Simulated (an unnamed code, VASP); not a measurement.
## One calculation of Al2O3, two programs

```
Al O
1.0
     2.38025    1.37424    4.33187
    -2.38025    1.37424    4.33187
     0.00000   -2.74848    4.33187
Al O
4 6
Cartesian
  0.0000 0.0000 4.5765
  0.0000 0.0000 1.9213
  0.0000 0.0000 8.4191
  0.0000 0.0000 11.0743
  -0.9203 1.3742 7.5808
  -0.7300 -1.4841 7.5808
  1.6503 0.1099 7.5808
  0.9203 -1.3742 5.4148
  0.7300 1.4841 5.4148
  -1.6503 -0.1099 5.4148
```

Alike in both runs: task relaxation of cell and atoms; functional PBEsol; k mesh 6 × 6 × 6; occupations fermi-dirac, width 0.02 eV; no spin polarisation.

|  | VASP | unnamed code |
| --- | --- | --- |
| version | VASP 6.6.1 | unnamed code |
| potentials or method | VASP PAW PBE potentials, release 64 (Al, O) | PAW plane waves |
| plane-wave cutoff (eV) | 600 | 420 |
| valence electrons in the cell | 48 | 48 |

```tsv
	VASP	unnamed code	unnamed code less VASP
gap on the k mesh at the Fermi level, each at its own relaxed structure (eV)	6.05	6.04	-0.013
relaxed volume (Å³/atom)	8.56	8.56	+0.004
relaxed length of the cell vector where the two differ most in proportion (Å)	5.138	5.139	+0.0010
```

VASP's potentials were made for PBE, not for PBEsol, and the unnamed code warns of the same on its side.

Time and hardware:

|  | VASP | unnamed code |
| --- | --- | --- |
| wall time | not given | 14 s |
| run on | 1 core | 4 threads |
| processor | AMD EPYC 9R45 (Zen 5) | Intel Xeon Platinum 8488C (Sapphire Rapids) |
| launch command | `mpirun -np 1 vasp_std > vasp.out` | `dft run input.yaml --threads 4 --pin off --max-ram 10240MiB --backend cpu --events-out ev --progress --plain --runs-dir out` |

Each run was timed once on a host shared with other jobs, which can slow it. The unnamed code's time covers its whole relaxation, of 8 steps. The unnamed code was a development build. These times show the scale of the cost.
